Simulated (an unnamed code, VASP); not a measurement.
**One calculation of CsI, two programs**

POSCAR

```
CsI
1.0
    3.5016713668      3.5016713668      0.0000000000
   -3.5016713668      3.5016713668      0.0000000000
    0.0000000000      3.5016713668      3.5016713668
Cs I
1 1
Direct
    0.0000000000      0.0000000000      0.0000000000
    0.5000000000      0.5000000000      0.0000000000
```

File INCAR.step1:

```
PREC = Accurate
ENCUT = 550
ISMEAR = 0
SIGMA = 0.01
LREAL = False
LASPH = True
NELM = 120
NBANDS = 15
GGA = PE
ALGO = Normal
EDIFF = 1E-5
LWAVE = True
LCHARG = False
GGA_COMPAT = False
```

INCAR.step2

```
PREC = Accurate
ENCUT = 550
EDIFF = 1E-6
ISMEAR = 0
SIGMA = 0.01
LREAL = False
LASPH = True
NELM = 120
ALGO = Normal
ISIF = 2
LWAVE = False
LCHARG = False
METAGGA = R2SCAN
LMIXTAU = True
NBANDS = 15
ISTART = 1
GGA_COMPAT = False
```

The input KPOINTS:

```
Automatic mesh
0
Gamma
  6 6 6
```

Input for the unnamed code:

```yaml
crystal:
  lattice:
    - [3.50167136684, 3.50167136684, 0.0]
    - [-3.50167136684, 3.50167136684, 0.0]
    - [0.0, 3.50167136684, 3.50167136684]
  atoms:
    - { symbol: Cs, position: [0.0, 0.0, 0.0] }
    - { symbol: I, position: [0.5, 0.5, 0.0] }
kpoints:
  mp_grid: { grid: [6, 6, 6] }
scf:
  occupations: { method: fixed }
  convergence: { dr2_threshold: 1.0e-10 }
hamiltonian:
  xc: r2scan
  pseudopotentials: { kind: paw }
output:
  forces: true
  stress: true
  eigenstates:
    kpoints:
      - [0.0, 0.0, 0.0]
      - [-0.5, 0.5, 0.0]
      - [-0.5, -0.5, -0.5]
      - [0.0, 0.0, -0.5]
      - [0.0, -0.5, -0.5]
      - [0.0, 0.5, 0.0]
      - [-0.5, 0.0, 0.0]
      - [-0.5, 0.0, -0.5]
  eigenvalues: true
```

Alike in both runs: task single point; functional r2SCAN; k mesh 6 × 6 × 6; no spin polarisation.

|  | VASP | unnamed code |
| --- | --- | --- |
| version | VASP 6.6.1 | unnamed code |
| potentials or method | VASP PAW PBE potentials, release 64 (Cs_sv, I) | PAW with the unnamed code's default frozen-core files, scalar-relativistic |
| plane-wave cutoff (eV) | 550 | 500 |
| occupations | gaussian, width 0.01 eV | fixed |
| valence electrons in the cell | 16 | 26 |

|  | VASP | unnamed code | unnamed code less VASP |
| --- | --- | --- | --- |
| gap on the k mesh at the Fermi level (eV) | 4.21 | 4.23 | +0.024 |
| pressure (GPa) | 7.1 | 7.0 | -0.12 |

VASP's potentials were made for PBE, not for r2SCAN. VASP's potentials hold 16 valence electrons a cell and the unnamed code's 26, so a difference there can come from the potentials and not from the codes.

Neither program's run includes spin-orbit coupling.

Cost of the runs:

|  | unnamed code | VASP |
| --- | --- | --- |
| wall time | 5.6 s | not given |
| run on | 1 thread | 1 core |
| processor | Arm Neoverse V2 | Intel Xeon 8259CL |
| launch command | `dft run input.yaml --threads 1 --pin off --max-ram 3072MiB --backend cpu --events-out ev --progress --plain --runs-dir out` | `mpirun -np 1 vasp_std > vasp.out` |

Each time is that of a single run on a host shared with other jobs, which can slow it. A time includes anything else that the run computed. The unnamed code was a development build.
